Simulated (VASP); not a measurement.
Runs of VASP 6.6.1 on SnO2. The structure is that of space group R-3m (No. 166), or close to it. The cells are those of the table. 

| cell | gap on the mesh (eV) | pressure (GPa) | largest force (eV/Å) |
| --- | --- | --- | --- |
| a = 5.353 Å, angles 35.2°, 3 atoms | 2.43 | -9.5 | 1.16 |
| a = 5.285 Å, angles 35.6°, 3 atoms | 2.43 | -8.5 | 0.96 |
| a = 5.387 Å, angles 34.9°, 3 atoms | 2.43 | -9.9 | 1.25 |
| a = 5.218 Å, angles 36.1°, 3 atoms | 2.43 | (a) | 0.76 |

Alike in all rows: task single point; level r2SCAN; potentials or basis VASP PAW PBE potentials, release 64 (Sn_d, O); no spin polarisation; k mesh 12 × 12 × 12; cutoff (eV) 520; smearing gaussian 0.05 eV.

Q: Fill in the values left out.

A: (a) -7.4.

Caveats: the cell stands under tension; the PAW data sets were made with another functional, which shifts forces and pressure a little; spin-orbit coupling is left out, which moves the levels of the heavy elements.

A k mesh can miss the band edges, and the runs leave out spin-orbit coupling on Sn.

Timing: 4 timed runs behind this (r2SCAN single point; inputs of 3 atoms) needed 16 to 18 min of wall time each, on one MPI rank of Intel Xeon 8259CL. Launch command: `mpirun -np 1 vasp_std > vasp.out`. The hosts were shared with other jobs, which can slow a run.
